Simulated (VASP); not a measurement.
A run of VASP 6.6.1 is set up as follows.

INCAR

```
ALGO = Normal
EDIFF = 1E-7
ENCUT = 520
GGA = PE
ISIF = 2
ISMEAR = 0
LASPH = T
LCHARG = T
LELF = T
LREAL = F
LVHAR = T
LWAVE = F
NBANDS = 38
NELM = 100
PREC = Accurate
SIGMA = 0.1
```

KPOINTS

```
k-points
0
Gamma
  6 6 4
```

File POSCAR:

```
HfBi3O
1.0
    4.6761826400      0.0000000000      0.0000000000
   -2.3380913200      4.0496929600      0.0000000000
    0.0000000000      0.0000000000      7.0916685800
Hf Bi O
1 3 1
Direct
    0.0000000000      0.0000000000      0.0000000000
    0.5000000000      0.0000000000      0.5000000000
    0.0000000000      0.5000000000      0.5000000000
    0.5000000000      0.5000000000      0.5000000000
    0.0000000000      0.0000000000      0.5000000000
```

Potentials or basis: VASP PAW PBE potentials, release 64 (Hf_pv, Bi_d, O).

Command:

```console
$ cat potpaw_PBE.64/Hf_pv/POTCAR potpaw_PBE.64/Bi_d/POTCAR potpaw_PBE.64/O/POTCAR > POTCAR
$ mpirun -np 1 vasp_std > vasp.out
```

(1) Predict the band gap on the k mesh.

(2) What does it give for the pressure?

Results:

(1) zero (an odd number of electrons rules out a gap without spin polarisation).

(2) 76.7 GPa.

Caveat: the stress differs along the axes, from -7 to 118 GPa; spin-orbit coupling is left out, which moves the levels of the heavy elements.

Run time: the PBE single point behind this (5 atoms in its input) needed 2.2 min of wall time on one MPI rank of Intel Xeon Platinum 8488C (Sapphire Rapids). The host was shared with other jobs, which can slow a run.
